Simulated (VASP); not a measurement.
# AgCl in VASP: settings compared

Aim: see how the results for AgCl move with the level of theory and the settings. Levels: PBE, LDA, r2SCAN. Tasks: single point.

All numbers are computed with VASP 6.6.1; they aren't measurements. Logs are shortened: lines on timing, memory, paths and dates and some standing lists are left out, and cuts for length are marked.

### Step 1. The cell of the first run

The typed cell holds 4 atoms: a = 3.921 Å, b = 3.921 Å, c = 5.544 Å, α = 90.00°, β = 89.99°, γ = 90.00°.

### Step 2. Single point, PBE

INCAR

```
SYSTEM = AgCl
  PREC = Accurate
  ENCUT = 520
  EDIFF = 1E-6
  ISMEAR = -1
  SIGMA = 0.02
  LREAL = .FALSE.
  LASPH = .TRUE.
  NELM = 80
  ALGO = Normal
  ISIF = 2
  LWAVE = .FALSE.
  LCHARG = .FALSE.
  GGA = PE
  NBANDS = 26
```

KPOINTS

```
Automatic mesh
0
G
  6 6 6
  0 0 0
```

POSCAR

```
AgCl
1.0
    3.9166764516      0.0000000000      0.1936473103
    0.0000000000      3.9212458794      0.0000000000
   -0.2730091651      0.0000000000      5.5375287241
Ag Cl
2 2
Direct
    0.2500546113      0.2500000000      0.2500028373
    0.7499453887      0.7500000000      0.7499971627
    0.7500376354      0.7500000000      0.2499967117
    0.2499623646      0.2500000000      0.7500032883
```

Potentials or basis: VASP PAW PBE potentials, release 64 (Ag, Cl).

Started as:

```console
$ cat potpaw_PBE.64/Ag/POTCAR potpaw_PBE.64/Cl/POTCAR > POTCAR
$ mpirun -np 1 vasp_std > vasp.out
```

OUTCAR:

```text
SYSTEM = AgCl
   PREC = Accurate
   ENCUT = 520
   EDIFF = 1E-6
   ISMEAR = -1
   LREAL = .FALSE.
   LASPH = .TRUE.
   NELM = 80
   ISIF = 2
   GGA = PE

 ion  position               nearest neighbor table
   1  0.250  0.250  0.250-   4 2.77   4 2.77   3 2.77   3 2.77   3 2.77   3 2.77
   2  0.750  0.750  0.750-   3 2.77   3 2.77   4 2.77   4 2.77   4 2.77   4 2.77
   3  0.750  0.750  0.250-   2 2.77   2 2.77   1 2.77   1 2.77   1 2.77   1 2.77
   4  0.250  0.250  0.750-   1 2.77   1 2.77   2 2.77   2 2.77   2 2.77   2 2.77

  LATTYP: Found a simple monoclinic cell.
 ALAT       =     3.9214606599
 B/A-ratio  =     0.9999452295
 C/A-ratio  =     1.4138238320
 COS(beta)  =    -0.0001397771

  Lattice vectors:

 A1 = (   3.9166764516,   0.0000000000,   0.1936473103)
 A2 = (   0.0000000000,  -3.9212458794,   0.0000000000)
 A3 = (   0.2730091651,   0.0000000000,  -5.5375287241)

Analysis of symmetry for initial positions (statically):
=====================================================================
 Subroutine PRICEL returns:
 Original cell was already a primitive cell.

 Routine SETGRP: Setting up the symmetry group for a
 simple monoclinic supercell.

 Subroutine GETGRP returns: Found  4 space group operations
 (whereof  2 operations were pure point group operations)
 out of a pool of  4 trial point group operations.

The static configuration has the point symmetry S_2 .
 The point group associated with its full space group is C_2h.

Analysis of symmetry for dynamics (positions and initial velocities):
=====================================================================
 Subroutine PRICEL returns:
 Original cell was already a primitive cell.

 Routine SETGRP: Setting up the symmetry group for a
 simple monoclinic supercell.

 Subroutine GETGRP returns: Found  4 space group operations
 (whereof  2 operations were pure point group operations)
 out of a pool of  4 trial point group operations.

The dynamic configuration has the point symmetry S_2 .
 The point group associated with its full space group is C_2h.

 Subroutine INISYM returns: Found  4 space group operations
 (whereof  2 operations are pure point group operations),
 and found     1 'primitive' translations

----------------------------------------------------------------------------------------

                                     Primitive cell

  volume of cell :      85.2541

  direct lattice vectors                    reciprocal lattice vectors
     3.916676452  0.000000000  0.193647310     0.254697671  0.000000000  0.012557009
     0.000000000  3.921245879  0.000000000     0.000000000  0.255020988  0.000000000
    -0.273009165  0.000000000  5.537528724    -0.008906774  0.000000000  0.180146852

  length of vectors
     3.921460660  3.921245879  5.544254537     0.255007023  0.255020988  0.180366901

  position of ions in fractional coordinates (direct lattice)
     0.250054611  0.250000000  0.250002837
     0.749945389  0.750000000  0.749997163
     0.750037635  0.750000000  0.249996712
     0.249962365  0.250000000  0.750003288

  ion indices of the primitive-cell ions
   primitive index   ion index
                 1           1
                 2           2
                 3           3
                 4           4

----------------------------------------------------------------------------------------

 KPOINTS: Automatic mesh

Automatic generation of k-mesh.
 Grid dimensions read from file:
 generate k-points for:    6    6    6

 Generating k-lattice:

  Cartesian coordinates                     Fractional coordinates (reciprocal lattice)
     0.042449612  0.000000000  0.002092835     0.166666667  0.000000000  0.000000000
     0.000000000  0.042503498  0.000000000     0.000000000  0.166666667  0.000000000
    -0.001484462  0.000000000  0.030024475     0.000000000  0.000000000  0.166666667

  Length of vectors
     0.042501171  0.042503498  0.030061150

  Shift w.r.t. Gamma in fractional coordinates (k-lattice)
     0.000000000  0.000000000  0.000000000

 Subroutine IBZKPT returns following result:
 ===========================================

 Found     80 irreducible k-points:

 Following reciprocal coordinates:
            Coordinates               Weight
  0.000000  0.000000  0.000000      1.000000
  0.166667  0.000000 -0.000000      2.000000
  0.333333  0.000000 -0.000000      2.000000
  0.500000  0.000000  0.000000      1.000000
  0.000000  0.166667  0.000000      2.000000
  0.166667  0.166667 -0.000000      4.000000
[... 16 lines left out ...]
  0.000000  0.166667  0.166667      4.000000
  0.166667  0.166667  0.166667      4.000000
 [... further k-points ...]
   k-points           NKPTS =     80   k-points in BZ     NKDIM =     80   number of bands    NBANDS=     26
   number of dos      NEDOS =    301   number of ions     NIONS =      4
   total plane-waves  NPLWV =  37800
   dimension x,y,z NGX =    30 NGY =   30 NGZ =   42
[... 39 lines left out ...]
   GGA     = PE    functional components
   LHFCALC =     F    Hartree Fock is set to
   AEXX    =    0.0000 exact exchange contribution
   IVDW    =     0    specifies the selected vdW correction
   LEPSILON=     F    determine dielectric tensor
   LRPA    =     F    only Hartree local field effects (RPA)
 non-spin polarized calculation
  energy-cutoff  :      520.00
  volume of cell :       85.25
 maximum number of plane-waves:      2348
 NGX is ok and might be reduce to    30

 number of electron      36.0000011 magnetization

 Free energy of the ion-electron system (eV)
  ---------------------------------------------------
  ext. energy  EPLUGINS =         0.00000000
  ---------------------------------------------------
  free energy    TOTEN  =       -10.78811305 eV

  energy without entropy =      -10.78811305  energy(sigma->0) =      -10.78811305

 E-fermi :   4.2591     XC(G=0):  -9.9686

 val. band max:        3.8256379436   @ k =   0.5000   0.0000   0.5000
 cond. band min:       4.7335730681   @ k =   0.0000   0.0000   0.0000
 fundamental gap:      0.9079351245
 Fermi energy:         4.2591003514

 k-point     1 :       0.0000    0.0000    0.0000
  band No.  band energies     occupation
      1     -11.3272      2.00000
      2     -10.8695      2.00000
      3      -0.5012      2.00000
      4       0.7644      2.00000
      5       0.7648      2.00000
      6       1.0576      2.00000
[... 18 lines left out ...]
     25      14.6806      0.00000
     26      15.3387      0.00000

 k-point     2 :       0.1667    0.0000   -0.0000
  band No.  band energies     occupation
      1     -11.2569      2.00000
      2     -10.8546      2.00000
      3      -0.4350      2.00000
      4       0.0424      2.00000
      5       0.2972      2.00000
      6       0.4802      2.00000
[... 18 lines left out ...]
     25      14.4021      0.00000
     26      14.7903      0.00000

 k-point     3 :       0.3333    0.0000   -0.0000
  band No.  band energies     occupation
      1     -11.0878      2.00000
      2     -10.8483      2.00000
      3      -0.7341      2.00000
      4      -0.5016      2.00000
      5      -0.2380      2.00000
      6      -0.1467      2.00000
[... 18 lines left out ...]
     25      12.9447      0.00000
     26      12.9621      0.00000

 k-point     4 :       0.5000    0.0000    0.0000
  band No.  band energies     occupation
      1     -10.9228      2.00000
      2     -10.9227      2.00000
      3      -0.9620      2.00000
      4      -0.9620      2.00000
      5      -0.2616      2.00000
      6      -0.2614      2.00000
[... 18 lines left out ...]
     25      12.2775      0.00000
     26      12.2783      0.00000
[... 496 lines left out ...]
      1     -11.2239      2.00000
      2     -10.8743      2.00000
      3      -0.6095      2.00000
      4       0.0753      2.00000
      5       0.2880      2.00000
      6       0.3249      2.00000
[... 18 lines left out ...]
     25      13.9557      0.00000
     26      14.1116      0.00000

 k-point    23 :       0.0000    0.1667    0.1667
  band No.  band energies     occupation
      1     -11.2240      2.00000
      2     -10.8743      2.00000
      3      -0.6096      2.00000
      4       0.0754      2.00000
      5       0.2877      2.00000
      6       0.3248      2.00000
[... 18 lines left out ...]
     25      13.9566      0.00000
     26      14.1108      0.00000

 k-point    24 :       0.1667    0.1667    0.1667
  band No.  band energies     occupation
      1     -11.1661      2.00000
      2     -10.8598      2.00000
      3      -0.5923      2.00000
      4      -0.2284      2.00000
      5      -0.1294      2.00000
      6       0.1304      2.00000
[... 18 lines left out ...]
     25      13.1345      0.00000
     26      13.8091      0.00000

 [... further k-points ...]

------------------------ aborting loop because EDIFF is reached ----------------------------------------

  FORCE on cell =-STRESS in cart. coord.  units (eV):
  Direction    XX          YY          ZZ          XY          YZ          ZX
  --------------------------------------------------------------------------------------
  -------------------------------------------------------------------------------------
  Total        0.8109746      0.8112777      0.8087655      0.0000000      0.0000000     -0.0003206
  in kB       15.2406233     15.2463207     15.1991078      0.0000000      0.0000000     -0.0060248
  external PRESSURE =      15.2286839 kB  Pullay stress =       0.0000000 kB

 VOLUME and BASIS-vectors are now :
 -----------------------------------------------------------------------------
  energy-cutoff  :      520.00
  volume of cell :       85.25
      direct lattice vectors                 reciprocal lattice vectors
     3.916676452  0.000000000  0.193647310     0.254697671  0.000000000  0.012557009
     0.000000000  3.921245879  0.000000000     0.000000000  0.255020988  0.000000000
    -0.273009165  0.000000000  5.537528724    -0.008906774  0.000000000  0.180146852

 POSITION                                       TOTAL-FORCE (eV/Angst)
 -----------------------------------------------------------------------------------
      0.91113      0.98031      1.43282        -0.000100      0.000000     -0.000004
      2.73254      2.94093      4.29836         0.000100      0.000000      0.000004
      2.86940      2.94093      1.52961        -0.000015      0.000000      0.000038
      0.77426      0.98031      4.20157         0.000015      0.000000     -0.000038
 -----------------------------------------------------------------------------------
    total drift:                                0.000000     -0.000000     -0.000000

  FREE ENERGIE OF THE ION-ELECTRON SYSTEM (eV)
  ---------------------------------------------------
  free  energy   TOTEN  =       -10.7881130492 eV

  energy  without entropy=      -10.7881130492  energy(sigma->0) =      -10.78811305
```

Wall time 85 s (1 thread of Intel Xeon 6975P-C (Granite Rapids), shared host); peak memory 0.28 GiB.

What came out:

```yaml
Free_energy: -10.7881 eV
Pressure: 1.5 GPa
Band_gap_on_the_k_mesh: 0.91 eV
```

Levels at points of the mesh, in eV from the valence-band top:
| k point | band 14 | band 15 | band 16 | band 17 | band 18 | band 19 | band 20 | band 21 | band 22 | band 23 |
| --- | --- | --- | --- | --- | --- | --- | --- | --- | --- | --- |
| (0.00, 0.00, 0.00) | -2.32 | -2.21 | -1.96 | -1.96 | -1.87 | 0.91 | 2.38 | 8.02 | 8.64 | 10.85 |
| (0.50, 0.00, 0.00) | -1.69 | -1.63 | -1.63 | -0.07 | -0.07 | 4.96 | 4.96 | 6.00 | 6.00 | 7.78 |
| (0.00, 0.50, 0.00) | -1.69 | -1.63 | -1.63 | -0.07 | -0.07 | 4.96 | 4.96 | 6.00 | 6.00 | 7.78 |
| (0.50, 0.50, 0.00) | -1.96 | -1.96 | -1.96 | -1.87 | -1.87 | 2.38 | 2.38 | 8.02 | 8.02 | 8.63 |
| (0.00, 0.00, 0.50) | -1.76 | -1.76 | -1.76 | -1.33 | -1.33 | 3.43 | 3.43 | 7.41 | 7.42 | 8.79 |
| (0.50, 0.00, 0.50) | -1.76 | 0.00 | 0.00 | 0.00 | 0.00 | 4.24 | 4.24 | 6.54 | 6.54 | 7.67 |
| (0.00, 0.50, 0.50) | -1.76 | 0.00 | 0.00 | 0.00 | 0.00 | 4.24 | 4.24 | 6.54 | 6.54 | 7.67 |
| (0.50, 0.50, 0.50) | -1.96 | -1.96 | -1.96 | -1.18 | -1.18 | 4.20 | 4.20 | 7.89 | 7.89 | 7.89 |

A k mesh can miss the band edges.

### Step 3. Single point, LDA

INCAR

```
PREC = Accurate
ENCUT = 520
EDIFF = 1E-7
ISMEAR = 0
SIGMA = 0.01
LREAL = F
LASPH = T
NELM = 80
ALGO = Normal
ISIF = 2
LWAVE = F
LCHARG = T
GGA = CA
LELF = T
LVHAR = T
NBANDS = 26
```

KPOINTS

```
regular mesh
0
Gamma
  6 6 6
```

POSCAR is that of step 2.

Potentials or basis: VASP PAW LDA potentials, release 64 (Ag, Cl).

Started as:

```console
$ cat potpaw_LDA.64/Ag/POTCAR potpaw_LDA.64/Cl/POTCAR > POTCAR
$ mpirun -np 1 vasp_std > vasp.out
```

Run time: 74 s. Hardware: 1 thread of Intel Xeon 6975P-C (Granite Rapids), shared host; peak memory 0.26 GiB.

It converged, with:

- Free energy: -13.4256 eV
- Pressure: -5.6 GPa
- Band gap on the k mesh: 0.64 eV

Levels at points of the mesh, in eV from the valence-band top:
| k point | band 14 | band 15 | band 16 | band 17 | band 18 | band 19 | band 20 | band 21 | band 22 | band 23 |
| --- | --- | --- | --- | --- | --- | --- | --- | --- | --- | --- |
| (0.00, 0.00, 0.00) | -2.31 | -2.29 | -2.02 | -2.02 | -1.94 | 0.64 | 2.12 | 7.84 | 8.39 | 10.74 |
| (0.50, 0.00, 0.00) | -1.73 | -1.71 | -1.71 | -0.08 | -0.08 | 4.76 | 4.76 | 5.75 | 5.75 | 7.56 |
| (0.00, 0.50, 0.00) | -1.73 | -1.71 | -1.71 | -0.08 | -0.08 | 4.76 | 4.76 | 5.75 | 5.75 | 7.56 |
| (0.50, 0.50, 0.00) | -2.02 | -2.02 | -2.02 | -1.94 | -1.94 | 2.12 | 2.12 | 7.84 | 7.84 | 8.38 |
| (0.00, 0.00, 0.50) | -1.80 | -1.80 | -1.80 | -1.42 | -1.42 | 3.24 | 3.24 | 7.16 | 7.16 | 8.61 |
| (0.50, 0.00, 0.50) | -1.82 | 0.00 | 0.00 | 0.00 | 0.00 | 3.96 | 3.96 | 6.34 | 6.34 | 7.45 |
| (0.00, 0.50, 0.50) | -1.82 | 0.00 | 0.00 | 0.00 | 0.00 | 3.96 | 3.96 | 6.34 | 6.34 | 7.45 |
| (0.50, 0.50, 0.50) | -2.03 | -2.02 | -2.02 | -1.25 | -1.25 | 4.01 | 4.01 | 7.68 | 7.68 | 7.68 |

Caveat: the cell stands under tension; semilocal functionals underestimate gaps, and a narrow one can read as zero. A k mesh can miss the band edges.

### Step 4. Single point, r2SCAN

POSCAR is that of step 3.

INCAR.step1

```
PREC = Accurate
ENCUT = 520
ISMEAR = -1
SIGMA = 0.02
LREAL = False
LASPH = True
NELM = 100
NBANDS = 26
GGA = PE
ALGO = Normal
EDIFF = 1E-4
LWAVE = True
LCHARG = False
```

INCAR.step2

```
PREC = Accurate
ENCUT = 520
EDIFF = 1E-6
ISMEAR = -1
SIGMA = 0.02
LREAL = False
LASPH = True
NELM = 100
ALGO = Normal
ISIF = 2
LWAVE = False
LCHARG = False
METAGGA = R2SCAN
LMIXTAU = True
NBANDS = 26
ISTART = 1
```

KPOINTS

```
regular mesh
0
Gamma
  6 6 4
```

Potentials or basis: VASP PAW PBE potentials, release 64 (Ag, Cl).

Started as:

```console
$ cat potpaw_PBE.64/Ag/POTCAR potpaw_PBE.64/Cl/POTCAR > POTCAR
$ cp INCAR.step1 INCAR
$ mpirun -np 1 vasp_std > vasp.out
$ cp INCAR.step2 INCAR
$ mpirun -np 1 vasp_std > vasp.out
```

It took 3 min on 1 thread of Intel Xeon 6975P-C (Granite Rapids), shared host; peak memory 0.26 GiB.

The run converged. Its results:

```
Free energy            : -57.2864 eV
Pressure               : -0.1 GPa
Band gap on the k mesh : 1.42 eV
```

Levels at points of the mesh, in eV from the valence-band top:
| k point | band 15 | band 16 | band 17 | band 18 | band 19 | band 20 | band 21 | band 22 |
| --- | --- | --- | --- | --- | --- | --- | --- | --- |
| (0.00, 0.00, 0.00) | -2.20 | -1.96 | -1.96 | -1.85 | 1.42 | 2.93 | 8.34 | 9.24 |
| (0.50, 0.00, 0.00) | -1.60 | -1.60 | -0.07 | -0.07 | 5.49 | 5.49 | 6.56 | 6.56 |
| (0.00, 0.50, 0.00) | -1.60 | -1.60 | -0.07 | -0.07 | 5.49 | 5.49 | 6.56 | 6.56 |
| (0.50, 0.50, 0.00) | -1.96 | -1.96 | -1.85 | -1.85 | 2.93 | 2.93 | 8.35 | 8.35 |
| (0.00, 0.00, 0.50) | -1.79 | -1.79 | -1.26 | -1.26 | 3.91 | 3.91 | 8.03 | 8.03 |
| (0.50, 0.00, 0.50) | 0.00 | 0.00 | 0.00 | 0.00 | 4.70 | 4.70 | 7.16 | 7.16 |
| (0.00, 0.50, 0.50) | 0.00 | 0.00 | 0.00 | 0.00 | 4.70 | 4.70 | 7.16 | 7.16 |
| (0.50, 0.50, 0.50) | -1.94 | -1.94 | -1.14 | -1.14 | 4.73 | 4.73 | 8.36 | 8.36 |

Caveat: the PAW data sets were made with another functional, which shifts forces and pressure a little.

### Step 5. Single point, r2SCAN

POSCAR is that of step 4.

INCAR.step1

```
  PREC = Accurate
  ENCUT = 520
  ISMEAR = 0
  SIGMA = 0.01
  LREAL = F
  LASPH = T
  NELM = 80
  NBANDS = 26
  GGA = PE
  ALGO = Normal
  EDIFF = 1E-4
  LWAVE = T
  LCHARG = F
```

INCAR.step2

```
  PREC = Accurate
  ENCUT = 520
  EDIFF = 1E-7
  ISMEAR = 0
  SIGMA = 0.01
  LREAL = F
  LASPH = T
  NELM = 80
  ALGO = Normal
  ISIF = 2
  LWAVE = F
  LCHARG = F
  METAGGA = R2SCAN
  LMIXTAU = T
  NBANDS = 26
  ISTART = 1
```

KPOINTS

```
Automatic mesh
0
Gamma
  6 6 6
```

Started as:

```console
$ cat potpaw_PBE.64/Ag/POTCAR potpaw_PBE.64/Cl/POTCAR > POTCAR
$ cp INCAR.step1 INCAR
$ mpirun -np 1 vasp_std > vasp.out
$ cp INCAR.step2 INCAR
$ mpirun -np 1 vasp_std > vasp.out
```

Wall time 4.4 min (1 thread of Intel Xeon 6975P-C (Granite Rapids), shared host); peak memory 0.3 GiB.

The run converged. Its results:

| Item | Value |
| --- | --- |
| Free energy | -57.2864 eV |
| Pressure | -0.1 GPa |
| Band gap on the k mesh | 1.42 eV |

Levels at points of the mesh, in eV from the valence-band top:
| k point | band 14 | band 15 | band 16 | band 17 | band 18 | band 19 | band 20 | band 21 | band 22 | band 23 |
| --- | --- | --- | --- | --- | --- | --- | --- | --- | --- | --- |
| (0.00, 0.00, 0.00) | -2.38 | -2.20 | -1.96 | -1.96 | -1.85 | 1.42 | 2.93 | 8.34 | 9.24 | 11.34 |
| (0.50, 0.00, 0.00) | -1.71 | -1.60 | -1.60 | -0.07 | -0.07 | 5.49 | 5.49 | 6.56 | 6.56 | 8.23 |
| (0.00, 0.50, 0.00) | -1.71 | -1.60 | -1.60 | -0.07 | -0.07 | 5.49 | 5.49 | 6.56 | 6.56 | 8.23 |
| (0.50, 0.50, 0.00) | -1.96 | -1.96 | -1.96 | -1.85 | -1.85 | 2.93 | 2.93 | 8.35 | 8.35 | 9.24 |
| (0.00, 0.00, 0.50) | -1.79 | -1.79 | -1.79 | -1.26 | -1.26 | 3.91 | 3.91 | 8.03 | 8.03 | 9.15 |
| (0.50, 0.00, 0.50) | -1.75 | 0.00 | 0.00 | 0.00 | 0.00 | 4.70 | 4.70 | 7.16 | 7.16 | 8.27 |
| (0.00, 0.50, 0.50) | -1.75 | 0.00 | 0.00 | 0.00 | 0.00 | 4.70 | 4.70 | 7.16 | 7.16 | 8.27 |
| (0.50, 0.50, 0.50) | -1.96 | -1.94 | -1.94 | -1.14 | -1.14 | 4.73 | 4.73 | 8.36 | 8.36 | 8.36 |

Caveat: the PAW data sets were made with another functional, which shifts forces and pressure a little. A k mesh can miss the band edges.

### Step 6. Overview

```csv
level,potentials or basis,k mesh,smearing,gap on the mesh (eV),pressure (GPa)
PBE,"VASP PAW PBE potentials, release 64 (Ag, Cl)",6 × 6 × 6,fermi-dirac 0.02 eV,0.91,1.5
LDA,"VASP PAW LDA potentials, release 64 (Ag, Cl)",6 × 6 × 6,gaussian 0.01 eV,0.64,-5.6
r2SCAN,"VASP PAW PBE potentials, release 64 (Ag, Cl)",6 × 6 × 4,fermi-dirac 0.02 eV,1.42,-0.1
r2SCAN,"VASP PAW PBE potentials, release 64 (Ag, Cl)",6 × 6 × 6,gaussian 0.01 eV,1.42,-0.1
```

Alike in all rows: task single point; no spin polarisation; cell as given; cutoff (eV) 520.

Caveats: the PAW data sets were made with another functional, which shifts forces and pressure a little (at least some runs); the cell stands under tension (at least some runs); semilocal functionals underestimate gaps, and a narrow one can read as zero (at least some runs).

Total energies depend on the potentials used, so only differences within one code and one set of settings carry meaning.
